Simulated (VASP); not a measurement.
# WS2 (P6_3/mmc) in VASP: relaxation of cell and atoms with PBE+D3(BJ)

Aim: the relaxation of cell and atoms of WS2 with PBE+D3(BJ).

All numbers are computed with VASP 6.6.1; they aren't measurements. Logs are shortened: lines on timing, memory, paths and dates and some standing lists are left out, and cuts for length are marked.

### 1 The cell of the first run

Symmetry: P6_3/mmc, No. 194, hexagonal system. Conventional cell: a = 3.154 Å, b = 3.154 Å, c = 12.142 Å, α = 90.00°, β = 90.00°, γ = 120.00°. Within 3.2 Å of W (site symmetry -6m2) lie 6 S at 2.41 Å and 6 W at 3.15 Å. S (site symmetry 3m) has 3 W at 2.41 Å and 7 S at 3.15 Å within 3.2 Å.

### 2 Relaxation of cell and atoms, PBE+D3(BJ)

File INCAR:

```
SYSTEM = WS2
PREC = Accurate
ENCUT = 600
EDIFF = 1E-6
ISMEAR = 0
SIGMA = 0.02
LREAL = .FALSE.
LASPH = .TRUE.
NELM = 100
ALGO = Normal
ISIF = 3
LWAVE = .FALSE.
LCHARG = .FALSE.
GGA = PE
IVDW = 12
IBRION = 2
NSW = 100
EDIFFG = -0.002
```

File KPOINTS:

```
regular mesh
0
G
  12 12 4
  0 0 0
```

File POSCAR:

```
WS2
1.0
    3.1542555394      0.0000000029      0.0000000000
   -1.5771277722      2.7316654257      0.0000000000
    0.0000000000      0.0000000000     12.1417537859
W S
2 4
Direct
    0.3333333333      0.6666666667      0.2500000000
    0.6666666667      0.3333333333      0.7500000000
    0.3333333333      0.6666666667      0.6203060502
    0.6666666667      0.3333333333      0.1203060502
    0.3333333333      0.6666666667      0.8796939498
    0.6666666667      0.3333333333      0.3796939498
```

Potentials or basis: VASP PAW PBE potentials, release 64 (W_sv, S).

Command:

```sh
cat potpaw_PBE.64/W_sv/POTCAR potpaw_PBE.64/S/POTCAR > POTCAR
mpirun -np 1 vasp_std > vasp.out
```

OUTCAR:

```text
SYSTEM = WS2
   PREC = Accurate
   ENCUT = 600
   EDIFF = 1E-6
   ISMEAR = 0
   LREAL = .FALSE.
   LASPH = .TRUE.
   NELM = 100
   ISIF = 3
   GGA = PE
   IVDW = 12
   IBRION = 2
   NSW = 100
   EDIFFG = -0.002
 IVDW          = 12

 ion  position               nearest neighbor table
   1  0.333  0.667  0.250-   4 2.41   6 2.41   4 2.41   6 2.41   4 2.41   6 2.41
   2  0.667  0.333  0.750-   3 2.41   5 2.41   3 2.41   5 2.41   3 2.41   5 2.41
   3  0.333  0.667  0.620-   2 2.41   2 2.41   2 2.41
   4  0.667  0.333  0.120-   1 2.41   1 2.41   1 2.41
   5  0.333  0.667  0.880-   2 2.41   2 2.41   2 2.41
   6  0.667  0.333  0.380-   1 2.41   1 2.41   1 2.41

  LATTYP: Found a hexagonal cell.
 ALAT       =     3.1542555394
 C/A-ratio  =     3.8493247089

  Lattice vectors:

 A1 = (   3.1542555394,   0.0000000029,   0.0000000000)
 A2 = (  -1.5771277722,   2.7316654257,   0.0000000000)
 A3 = (   0.0000000000,   0.0000000000,  12.1417537859)

Analysis of symmetry for initial positions (statically):
=====================================================================
 Subroutine PRICEL returns:
 Original cell was already a primitive cell.

 Routine SETGRP: Setting up the symmetry group for a
 hexagonal supercell.

 Subroutine GETGRP returns: Found 24 space group operations
 (whereof 12 operations were pure point group operations)
 out of a pool of 24 trial point group operations.

The static configuration has the point symmetry D_3d.
 The point group associated with its full space group is D_6h.

Analysis of symmetry for dynamics (positions and initial velocities):
=====================================================================
 Subroutine PRICEL returns:
 Original cell was already a primitive cell.

 Routine SETGRP: Setting up the symmetry group for a
 hexagonal supercell.

 Subroutine GETGRP returns: Found 24 space group operations
 (whereof 12 operations were pure point group operations)
 out of a pool of 24 trial point group operations.

The dynamic configuration has the point symmetry D_3d.
 The point group associated with its full space group is D_6h.

 Subroutine INISYM returns: Found 24 space group operations
 (whereof 12 operations are pure point group operations),
 and found     1 'primitive' translations

----------------------------------------------------------------------------------------

                                     Primitive cell

  volume of cell :     104.6179

  direct lattice vectors                    reciprocal lattice vectors
     3.154255539  0.000000003  0.000000000     0.317032018  0.183038521  0.000000000
    -1.577127772  2.731665426  0.000000000    -0.000000000  0.366077042  0.000000000
     0.000000000  0.000000000 12.141753786     0.000000000  0.000000000  0.082360425

  length of vectors
     3.154255539  3.154255539 12.141753786     0.366077042  0.366077042  0.082360425

  position of ions in fractional coordinates (direct lattice)
     0.333333333  0.666666667  0.250000000
     0.666666667  0.333333333  0.750000000
     0.333333333  0.666666667  0.620306050
     0.666666667  0.333333333  0.120306050
     0.333333333  0.666666667  0.879693950
     0.666666667  0.333333333  0.379693950

  ion indices of the primitive-cell ions
   primitive index   ion index
                 1           1
                 2           2
                 3           3
                 4           4
                 5           5
                 6           6

----------------------------------------------------------------------------------------

 KPOINTS: regular mesh

Automatic generation of k-mesh.
 Grid dimensions read from file:
 generate k-points for:   12   12    4

 Generating k-lattice:

  Cartesian coordinates                     Fractional coordinates (reciprocal lattice)
     0.026419335  0.015253210  0.000000000     0.083333333  0.000000000  0.000000000
    -0.000000000  0.030506420  0.000000000     0.000000000  0.083333333  0.000000000
     0.000000000  0.000000000  0.020590106     0.000000000  0.000000000  0.250000000

  Length of vectors
     0.030506420  0.030506420  0.020590106

  Shift w.r.t. Gamma in fractional coordinates (k-lattice)
     0.000000000  0.000000000  0.000000000

 Subroutine IBZKPT returns following result:
 ===========================================

 Found     57 irreducible k-points:

 Following reciprocal coordinates:
            Coordinates               Weight
  0.000000  0.000000  0.000000      1.000000
  0.083333 -0.000000  0.000000      6.000000
  0.166667 -0.000000  0.000000      6.000000
  0.250000  0.000000  0.000000      6.000000
  0.333333 -0.000000  0.000000      6.000000
  0.416667 -0.000000  0.000000      6.000000
[... 16 lines left out ...]
  0.250000  0.000000  0.250000     12.000000
  0.333333 -0.000000  0.250000     12.000000
 [... further k-points ...]
   k-points           NKPTS =     57   k-points in BZ     NKDIM =     57   number of bands    NBANDS=     31
   number of dos      NEDOS =    301   number of ions     NIONS =      6
   total plane-waves  NPLWV =  76832
   dimension x,y,z NGX =    28 NGY =   28 NGZ =   98
   dimension x,y,z NGXF=    56 NGYF=   56 NGZF=  196
   ions per type =               2   4
   NGX,Y,Z   is equivalent  to a cutoff of  14.76, 14.76, 13.42 a.u.
   NGXF,Y,Z  is equivalent  to a cutoff of  29.51, 29.51, 26.84 a.u.
 SYSTEM =  WS2
   PREC   = accura    normal or accurate (medium, high low for compatibility)
   ISTART =      0    job   : 0-new  1-cont  2-samecut
   ICHARG =      2    charge: 1-file 2-atom 10-const
   ISPIN  =      1    spin polarized calculation?
   LNONCOLLINEAR =      F non collinear calculations
   LSORBIT =      F    spin-orbit coupling
   LASPH  =      T    aspherical Exc in radial PAW
   ENCUT  =  600.0 eV  44.10 Ry    6.64 a.u.   6.30  6.30 24.25*2*pi/ulx,y,z
   NELM   =    100;   NELMIN=  2; NELMDL= -5     # of ELM steps
   EDIFF  = 0.1E-05   stopping-criterion for ELM
   LREAL  =      F    real-space projection
   EDIFFG = -.2E-02   stopping-criterion for IOM
   NSW    =    100    number of steps for IOM
   IBRION =      2    ionic relax: 0-MD 1-quasi-New 2-CG
   NFREE  =      1    steps in history (QN), initial steepest desc. (CG)
   ISIF   =      3    stress and relaxation
   ISYM   =      2    0-nonsym 1-usesym 2-fastsym
   POTIM  = 0.5000    time-step for ionic-motion
   TEBEG  =    0.0;   TEEND  =   0.0 temperature during run
   PSTRESS=    0.0 pullay stress
   NELECT =      52.0000    total number of electrons
   NUPDOWN=      -1.0000    fix difference up-down
   EMIN   =  10.00;   EMAX   =-10.00  energy-range for DOS
   EFERMI =   0.00;   METHOD = LEGACY
   ISMEAR =     0;   SIGMA  =   0.02  broadening in eV -4-tet -1-fermi 0-gaus
   EFERMI_NEDOS =   21; number of points for ismear=-14 and -15
   IALGO  =     38    algorithm
   IMIX   =      4    mixing-type and parameters
     AMIX     =   0.40;   BMIX     =  1.00
     AMIX_MAG =   1.60;   BMIX_MAG =  1.00
  volume/ion in A,a.u.               =      17.44       117.67
  Fermi-wavevector in a.u.,A,eV,Ry     =   1.296803  2.450602 22.880891  1.681698
  Thomas-Fermi vector in A             =   2.428236
   LORBIT       =      0    0 simple, 1 ext, 2 COOP (PROOUT), +10 PAW based schemes
   GGA     = PE    functional components
   LHFCALC =     F    Hartree Fock is set to
   AEXX    =    0.0000 exact exchange contribution
   IVDW    =    12    specifies the selected vdW correction
   LEPSILON=     F    determine dielectric tensor
   LRPA    =     F    only Hartree local field effects (RPA)
 conjugate gradient relaxation of ions
 non-spin polarized calculation
 Gauss-broadening in eV      SIGMA  =   0.02
  energy-cutoff  :      600.00
  volume of cell :      104.62
 maximum number of plane-waves:      3505
 NGX is ok and might be reduce to    28
   NGX = 13   NGY = 13   NGZ = 49

--------------------------------------- Ionic step        1  -------------------------------------------

 number of electron      51.9999997 magnetization

 Free energy of the ion-electron system (eV)
  ---------------------------------------------------
  ext. energy  EPLUGINS =         0.00000000
  ---------------------------------------------------
  free energy    TOTEN  =       -47.19138677 eV

  energy without entropy =      -47.19138677  energy(sigma->0) =      -47.19138677

------------------------ aborting loop because EDIFF is reached ----------------------------------------

 Edisp (eV)   -2.61026

 E8    (eV) :    -1.0969

  FORCE on cell =-STRESS in cart. coord.  units (eV):
  Direction    XX          YY          ZZ          XY          YZ          ZX
  --------------------------------------------------------------------------------------
  -------------------------------------------------------------------------------------
  Total      -0.00921    -0.00921    -0.01806    -0.00000     0.00000     0.00000
  in kB      -0.14097    -0.14097    -0.27654    -0.00000     0.00000     0.00000
  external pressure =       -0.19 kB  Pullay stress =        0.00 kB

 VOLUME and BASIS-vectors are now :
 -----------------------------------------------------------------------------
  energy-cutoff  :      600.00
  volume of cell :      104.62
      direct lattice vectors                 reciprocal lattice vectors
     3.154255539  0.000000003  0.000000000     0.317032018  0.183038521  0.000000000
    -1.577127772  2.731665426  0.000000000    -0.000000000  0.366077042  0.000000000
     0.000000000  0.000000000 12.141753786     0.000000000  0.000000000  0.082360425
[... 133 lines left out ...]
 POSITION                                       TOTAL-FORCE (eV/Angst)
 -----------------------------------------------------------------------------------
     -0.00000      1.82108      3.03534        -0.000000      0.000000      0.000000
      1.57710      0.91054      9.10603         0.000000     -0.000000      0.000000
     -0.00000      1.82108      7.53136        -0.000000     -0.000000     -0.001797
      1.57710      0.91054      1.46067         0.000000     -0.000000     -0.001797
     -0.00000      1.82108     10.68070         0.000000      0.000000      0.001797
      1.57710      0.91054      4.61001         0.000000      0.000000      0.001797
 -----------------------------------------------------------------------------------
    total drift:                               -0.000000      0.000000     -0.000000

  FREE ENERGIE OF THE ION-ELECTRON SYSTEM (eV)
  ---------------------------------------------------
  free  energy   TOTEN  =       -49.8016491404 eV

  energy  without entropy=      -49.8016491404  energy(sigma->0) =      -49.80164914

--------------------------------------- Ionic step        5  -------------------------------------------

 number of electron      51.9999997 magnetization

 Free energy of the ion-electron system (eV)
  ---------------------------------------------------
  ext. energy  EPLUGINS =         0.00000000
  ---------------------------------------------------
  free energy    TOTEN  =       -47.19128167 eV

  energy without entropy =      -47.19128167  energy(sigma->0) =      -47.19128167

 E-fermi :   7.8208     XC(G=0): -11.0775

 val. band max:        7.7287365103   @ k =   0.0000   0.0000   0.0000
 cond. band min:       8.6357298595   @ k =   0.1667   0.1667   0.0000
 fundamental gap:      0.9069933492
 Fermi energy:         7.8207739528

 k-point     1 :       0.0000    0.0000    0.0000
  band No.  band energies     occupation
      1     -66.9213      2.00000
      2     -66.9213      2.00000
      3     -31.1785      2.00000
      4     -31.1784      2.00000
      5     -31.0006      2.00000
      6     -31.0006      2.00000
[... 805 lines left out ...]
     30       9.9745      0.00000
     31      10.6632      0.00000

 [... further k-points ...]

------------------------ aborting loop because EDIFF is reached ----------------------------------------

 Edisp (eV)   -2.61037

 E8    (eV) :    -1.0970

  FORCE on cell =-STRESS in cart. coord.  units (eV):
  Direction    XX          YY          ZZ          XY          YZ          ZX
  --------------------------------------------------------------------------------------
  -------------------------------------------------------------------------------------
  Total       0.00554     0.00554     0.00598     0.00000     0.00000     0.00000
  in kB       0.08485     0.08485     0.09164     0.00000     0.00000     0.00000
  external pressure =        0.09 kB  Pullay stress =        0.00 kB

 VOLUME and BASIS-vectors are now :
 -----------------------------------------------------------------------------
  energy-cutoff  :      600.00
  volume of cell :      104.61
      direct lattice vectors                 reciprocal lattice vectors
     3.154224934  0.000000003  0.000000000     0.317035094  0.183040297 -0.000000000
    -1.577112470  2.731638921  0.000000000    -0.000000000  0.366080594 -0.000000000
     0.000000000  0.000000000 12.141522679     0.000000000  0.000000000  0.082361993

 POSITION                                       TOTAL-FORCE (eV/Angst)
 -----------------------------------------------------------------------------------
     -0.00000      1.82109      3.03538        -0.000000      0.000000      0.000000
      1.57711      0.91055      9.10614         0.000000     -0.000000      0.000000
     -0.00000      1.82109      7.53146         0.000000     -0.000000     -0.001333
      1.57711      0.91055      1.46069        -0.000000      0.000000     -0.001333
     -0.00000      1.82109     10.68083         0.000000     -0.000000      0.001333
      1.57711      0.91055      4.61007        -0.000000      0.000000      0.001333
 -----------------------------------------------------------------------------------
    total drift:                               -0.000000      0.000000     -0.000000

  FREE ENERGIE OF THE ION-ELECTRON SYSTEM (eV)
  ---------------------------------------------------
  free  energy   TOTEN  =       -49.8016488050 eV

  energy  without entropy=      -49.8016488050  energy(sigma->0) =      -49.80164881

 reached required accuracy - stopping structural energy minimisation
```

Wall time 4.7 min (1 thread of AMD EPYC 9R45 (Zen 5), shared host); peak memory 0.36 GiB.

Results:

```yaml
Free_energy: -49.8016 eV
Energy_gained_by_relaxing: 0.0 meV/atom
Ionic_steps: 5
Pressure_after_relaxing: 0.0 GPa
Band_gap_on_the_k_mesh: 0.91 eV (least direct gap 1.83 eV)
Dispersion_energy_per_atom: -0.435 eV
```

Final structure:
```
W S
1.0
     3.15422    0.00000    0.00000
    -1.57711    2.73164    0.00000
     0.00000    0.00000   12.14152
W S
2 4
Direct
  0.33333 0.66667 0.25000
  0.66667 0.33333 0.75000
  0.33333 0.66667 0.62031
  0.66667 0.33333 0.12031
  0.33333 0.66667 0.87969
  0.66667 0.33333 0.37969
```

Levels at points of the mesh, in eV from the valence-band top:
```csv
k point,band 24,band 25,band 26,band 27,band 28,band 29
"(0.00, 0.00, 0.00)",-1.42,-1.28,0.00,2.26,2.27,2.28
"(0.50, 0.00, 0.00)",-1.78,-1.78,-1.56,2.29,2.34,2.55
"(0.00, 0.00, 0.50)",-2.24,-0.31,-0.31,2.25,2.25,2.25
"(0.50, 0.00, 0.50)",-1.90,-1.65,-1.65,2.31,2.31,2.74
```

Caveat: spin-orbit coupling is left out, which moves the levels of the heavy elements. A k mesh can miss the band edges.
